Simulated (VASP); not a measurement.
Here is a VASP 6.6.1 calculation.

INCAR

```
  PREC = Accurate
  ENCUT = 520
  EDIFF = 1E-6
  ISMEAR = 0
  SIGMA = 0.1
  LREAL = False
  LASPH = True
  NELM = 80
  ALGO = Fast
  ISIF = 2
  LWAVE = False
  LCHARG = False
  GGA = CA
  NBANDS = 18
  ISYM = 0
```

The input KPOINTS:

```
regular mesh
0
Gamma
  9 9 16
```

Contents of POSCAR:

```
Au
1.0
    3.9621891203      0.0000000000      0.0000000000
    0.0000000000      3.9621891203      0.0000000000
   -1.9810945601      0.0000000000      2.0774301896
Au
2
Direct
    0.0000000000      0.0000000000      0.0000000000
    0.5000000000      0.5000000000      0.0000000000
```

Potentials or basis: VASP PAW LDA potentials, release 64 (Au).

The run is started by

```sh
$ cat potpaw_LDA.64/Au/POTCAR > POTCAR
$ mpirun -np 1 vasp_std > vasp.out
```

Problem. What does it give for the pressure?

Solution. 4.0 GPa.

Problem. Estimate the band gap on the k mesh.

Solution. Zero (bands 11 and 12 overlap by 7.28 eV).

Stress tensor (GPa, compression positive):
```
 4.94  0.00 -0.10
 0.00  4.32  0.00
-0.10  0.00  2.64
```

Caveat: the cell stands under pressure; spin-orbit coupling is left out, which moves the levels of the heavy elements.

Time and hardware: the LDA single point behind this (2 atoms in its input) needed 4.6 min of wall time on one MPI rank of Intel Xeon 8481C. The host was shared, so the time is rough.
